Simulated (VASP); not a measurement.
Input of a VASP 6.6.1 run:

The input POSCAR:

```
SiC3
1.0
    2.7144661473      0.0000000000      0.0000000000
    0.0000000000      2.7144661473      0.0000000000
    0.0000000000      0.0000000000      3.9702053231
C Si
3 1
Direct
    0.5000000000      0.0000000000      0.7886958777
    0.5000000000      0.5000000000      0.0000000000
    0.0000000000      0.5000000000      0.2113041223
    0.0000000000      0.0000000000      0.5000000000
```

File INCAR.step1:

```
  ALGO = Normal
  EDIFF = 1E-5
  ENCUT = 520
  GGA = PE
  ISIF = 2
  ISMEAR = 0
  LASPH = True
  LCHARG = False
  LREAL = False
  LWAVE = True
  NBANDS = 16
  NELM = 100
  PREC = Accurate
  SIGMA = 0.01
```

The input INCAR.step2:

```
  ALGO = Normal
  EDIFF = 1E-7
  ENCUT = 520
  GGA = PE
  HFSCREEN = 0.2079
  ISIF = 2
  ISMEAR = 0
  ISTART = 1
  LASPH = True
  LCHARG = False
  LHFCALC = True
  LREAL = False
  LWAVE = False
  NBANDS = 16
  NELM = 100
  PREC = Accurate
  PRECFOCK = Normal
  SIGMA = 0.01
```

KPOINTS

```
k-points
0
Gamma
  6 6 4
```

Potentials or basis: VASP PAW PBE potentials, release 64 (C, Si).

Launch:

```bash
$ cat potpaw_PBE.64/C/POTCAR potpaw_PBE.64/Si/POTCAR > POTCAR
$ cp INCAR.step1 INCAR
$ mpirun -np 1 vasp_std > vasp.out
$ cp INCAR.step2 INCAR
$ mpirun -np 1 vasp_std > vasp.out
```

(1) Estimate the largest force.

(2) Predict the band gap on the k mesh.

(3) Predict the pressure.

Answers

(1) 0.245 eV/Å.

(2) 2.51 eV (least direct gap 2.82 eV).

(3) 27.3 GPa.

Caveat: the cell differs from its parent crystal (strain -2.9%); the cell stands under pressure; the PAW data sets were made with another functional, which shifts forces and pressure a little.

The HSE06 single point behind this (4 atoms in its input) needed 19 min (wall time) on one MPI rank of Intel Xeon (Emerald Rapids). The host was shared with other jobs, which can slow a run.
